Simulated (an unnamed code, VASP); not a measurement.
## InP in VASP and in the unnamed code

File INCAR:

```
ALGO     = Normal         # electronic algorithm
EDIFF    = 1E-6           # SCF threshold, eV
EDIFFG   = -0.04          # ionic threshold
ENCUT    = 600            # plane-wave cutoff, eV
GGA      = PE             # functional
IBRION   = 2              # ionic algorithm
ISIF     = 3              # what is computed and relaxed
ISMEAR   = 0              # smearing method
LASPH    = T              # aspherical terms in the spheres
LCHARG   = F              # write CHGCAR
LREAL    = F              # projectors in reciprocal space
LWAVE    = F              # write WAVECAR
NELM     = 60             # most SCF steps
NSW      = 90             # ionic steps
PREC     = Accurate       # precision mode
SIGMA    = 0.1            # smearing width, eV
```

File KPOINTS:

```
k-points
0
Gamma
  4 4 4
```

POSCAR

```
InP
1.0
    3.0946907200     -3.2610453800      0.0000000000
    3.0946907200      3.2610453800      0.0000000000
    0.0000000000      0.0000000000      5.0611157600
In P
2 2
Direct
    0.7452827700      0.7452827700      0.5000000000
    0.2547172300      0.2547172300      0.5000000000
    0.2028444800      0.2028444800      0.0000000000
    0.7971555200      0.7971555200      0.0000000000
```

Input for the unnamed code:

```yaml
crystal:
  lattice:
    - [3.09469072, -3.26104538, 0.0]
    - [3.09469072, 3.26104538, 0.0]
    - [0.0, 0.0, 5.06111576]
  atoms:
    - { symbol: In, position: [0.74528277, 0.74528277, 0.5] }
    - { symbol: In, position: [0.25471723, 0.25471723, 0.5] }
    - { symbol: P, position: [0.20284448, 0.20284448, 0.0] }
    - { symbol: P, position: [0.79715552, 0.79715552, 0.0] }
basis:
  ecutwfc: 420
kpoints:
  mp_grid: { grid: [4, 4, 4] }
hamiltonian:
  xc: pbe
scf:
  occupations: { method: gaussian, width: 0.1 }
  lower_state_search: "off"
output:
  forces: true
  stress: true
  eigenvalues: true
relax:
  adjacent_minimum: "off"
  f_tol: 0.04
  max_steps: 70
  cell: { stress_tol: 0.4 }
```

Alike in both runs: task relaxation of cell and atoms; functional PBE; k mesh 4 × 4 × 4; occupations gaussian, width 0.1 eV; no spin polarisation.

|  | VASP | unnamed code |
| --- | --- | --- |
| version | VASP 6.6.1 | unnamed code |
| potentials or method | VASP PAW PBE potentials, release 64 (In_d, P) | scalar-relativistic, plane waves, PAW |
| plane-wave cutoff (eV) | 600 | 420 |
| valence electrons in the cell | 36 | 36 |

```csv
,VASP,unnamed code,unnamed code less VASP
"gap on the k mesh at the Fermi level, each at its own relaxed structure (eV)",none,none,-
relaxed volume (Å³/atom),24.43,24.34,-0.082
relaxed length of the cell vector where the two differ most in proportion (Å),5.640,5.631,-0.0096
```

A gap of «none» marks a metal or a gap that the smearing closes.

Run times:

|  | VASP | unnamed code |
| --- | --- | --- |
| wall time | not given | 34 s |
| run on | 1 core | 1 thread |
| processor | virtual AMD Turin | AMD EPYC 7R43 (Zen 3) |
| launch command | `mpirun -np 1 vasp_std > vasp.out` | `dft run input.yaml --threads 1 --pin off --max-ram 2560MiB --backend cpu --events-out ev --progress --plain --runs-dir out` |

Each run was timed once on a host shared with other jobs, which can slow it. The unnamed code's time covers its whole relaxation, of 12 steps. The unnamed code was a development build. These times show the scale of the cost.
